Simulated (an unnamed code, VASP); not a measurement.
Hf5H2: VASP beside the unnamed code

File INCAR:

```
  PREC = Accurate
  ENCUT = 600
  EDIFF = 1E-6
  ISMEAR = 0
  SIGMA = 0.1
  LREAL = False
  LASPH = True
  NELM = 100
  ALGO = Normal
  ISIF = 3
  LWAVE = False
  LCHARG = False
  GGA = PE
  IBRION = 2
  NSW = 100
  EDIFFG = -0.01
  KPAR = 4
```

The input KPOINTS:

```
Automatic mesh
0
Gamma
  12 12 2
```

POSCAR

```
Hf5H2
1.0
    3.2128460356      0.0000000000      0.0000000000
   -1.6064230178      2.7824062853      0.0000000000
    0.0000000000      0.0000000000     26.5918317710
Hf H
10 4
Direct
    0.3333333333      0.6666666667      0.0469034539
    0.6666666667      0.3333333333      0.1541876948
    0.3333333333      0.6666666667      0.4530965461
    0.6666666667      0.3333333333      0.3458123052
    0.3333333333      0.6666666667      0.2500000000
    0.6666666667      0.3333333333      0.9530965461
    0.3333333333      0.6666666667      0.8458123052
    0.6666666667      0.3333333333      0.5469034539
    0.3333333333      0.6666666667      0.6541876948
    0.6666666667      0.3333333333      0.7500000000
    0.3333333333      0.6666666667      0.1231485907
    0.3333333333      0.6666666667      0.3768514093
    0.6666666667      0.3333333333      0.8768514093
    0.6666666667      0.3333333333      0.6231485907
```

Input for the unnamed code:

```yaml
crystal:
  lattice:
    - [3.2128460356, 0.0, 0.0]
    - [-1.6064230178, 2.7824062853, 0.0]
    - [0.0, 0.0, 26.591831771]
  atoms:
    - { symbol: Hf, position: [0.3333333333, 0.6666666667, 0.0469034539] }
    - { symbol: Hf, position: [0.6666666667, 0.3333333333, 0.1541876948] }
    - { symbol: Hf, position: [0.3333333333, 0.6666666667, 0.4530965461] }
    - { symbol: Hf, position: [0.6666666667, 0.3333333333, 0.3458123052] }
    - { symbol: Hf, position: [0.3333333333, 0.6666666667, 0.25] }
    - { symbol: Hf, position: [0.6666666667, 0.3333333333, 0.9530965461] }
    - { symbol: Hf, position: [0.3333333333, 0.6666666667, 0.8458123052] }
    - { symbol: Hf, position: [0.6666666667, 0.3333333333, 0.5469034539] }
    - { symbol: Hf, position: [0.3333333333, 0.6666666667, 0.6541876948] }
    - { symbol: Hf, position: [0.6666666667, 0.3333333333, 0.75] }
    - { symbol: H, position: [0.3333333333, 0.6666666667, 0.1231485907] }
    - { symbol: H, position: [0.3333333333, 0.6666666667, 0.3768514093] }
    - { symbol: H, position: [0.6666666667, 0.3333333333, 0.8768514093] }
    - { symbol: H, position: [0.6666666667, 0.3333333333, 0.6231485907] }
basis:
  ecutwfc: 420
kpoints:
  mp_grid: { grid: [12, 12, 2] }
hamiltonian:
  xc: pbe
scf:
  occupations: { method: gaussian, width: 0.1 }
output:
  forces: true
  stress: true
  eigenvalues: true
  write_density: true
  write_potential: true
  elf: true
  volumetric_format: npy
relax:
  adjacent_minimum: "off"
  f_tol: 0.01
  max_steps: 80
  cell: { stress_tol: 0.05 }
```

Alike in both runs: task relaxation of cell and atoms; functional PBE; k mesh 12 × 12 × 2; occupations gaussian, width 0.1 eV; no spin polarisation.

|  | VASP | unnamed code |
| --- | --- | --- |
| version | VASP 6.6.1 | unnamed code |
| potentials or method | VASP PAW PBE potentials, release 64 (Hf_pv, H) | scalar-relativistic, plane waves, PAW |
| plane-wave cutoff (eV) | 600 | 420 |
| valence electrons in the cell | 104 | 264 |

```tsv
	VASP	unnamed code	unnamed code less VASP
gap on the k mesh at the Fermi level, each at its own relaxed structure (eV)	none	none	-
relaxed volume (Å³/atom)	16.91	16.98	+0.073
relaxed length of the cell vector where the two differ most in proportion (Å)	26.556	26.605	+0.0490
```

A gap of «none» marks a metal or a gap that the smearing closes. VASP's potentials hold 104 valence electrons a cell and the unnamed code's 264, so a difference there can come from the potentials and not from the codes. The unnamed code's warnings: eigensolver not converged, forces off the residual converged image.

Neither program's run includes spin-orbit coupling.

How long it took:

- unnamed code: 7.3 min of wall time on 1 thread of an Intel Xeon 6975P-C (Granite Rapids), started by `dft run input.yaml --threads 1 --pin off --max-ram 2560MiB --backend cpu --events-out ev --progress --plain --runs-dir out`.

Each run was timed once on a host shared with other jobs, which can slow it. The unnamed code's time covers its whole relaxation, of 5 steps. The unnamed code was a development build.
